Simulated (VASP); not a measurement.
Write the native input for VASP 6.6.1 that does the following.

* Task: single point
* Functional: PBE
* Potentials or basis: VASP PAW PBE potentials, release 64 (Na_pv, Cl)
* Cutoff: 500 eV
* k mesh: 6 × 6 × 4
* Occupations: gaussian, width 0.02 eV
* Spin: no spin polarisation
* Dipole correction: no
* Further INCAR settings: ALGO = Normal; EDIFF = 1e-06; NBANDS = 22

The structure of NaCl lies in POSCAR:

```
NaCl
1.0
    4.0276378967      0.0000000000      0.0000000000
    0.0000000000      4.0276378967      0.0000000000
    0.0000000000      0.0000000000      5.6959401013
Na Cl
2 2
Direct
    0.0000000000      0.0000000000      0.0000000000
    0.5000000000      0.5000000000      0.5000000000
    0.5000000000      0.5000000000      0.0000000000
    0.0000000000      0.0000000000      0.5000000000
```

These files were run (other wordings do the same):

INCAR

```
PREC = Accurate
ENCUT = 500
EDIFF = 1E-6
ISMEAR = 0
SIGMA = 0.02
LREAL = F
LASPH = T
NELM = 120
ALGO = Normal
ISIF = 2
LWAVE = F
LCHARG = T
GGA = PE
LELF = T
LVHAR = T
NBANDS = 22
GGA_COMPAT = F
```

KPOINTS

```
regular mesh
0
Gamma
  6 6 4
```

Potentials or basis: VASP PAW PBE potentials, release 64 (Na_pv, Cl).

Run with:

```console
$ cat potpaw_PBE.64/Na_pv/POTCAR potpaw_PBE.64/Cl/POTCAR > POTCAR
$ mpirun -np 1 vasp_std > vasp.out
```

Results of the run:

```
Pressure               : 0.0 GPa
Band gap on the k mesh : 4.99 eV
```

Run time: 31 s on 1 thread of Intel Xeon 8481C (shared host), peak memory 0.2 GiB.
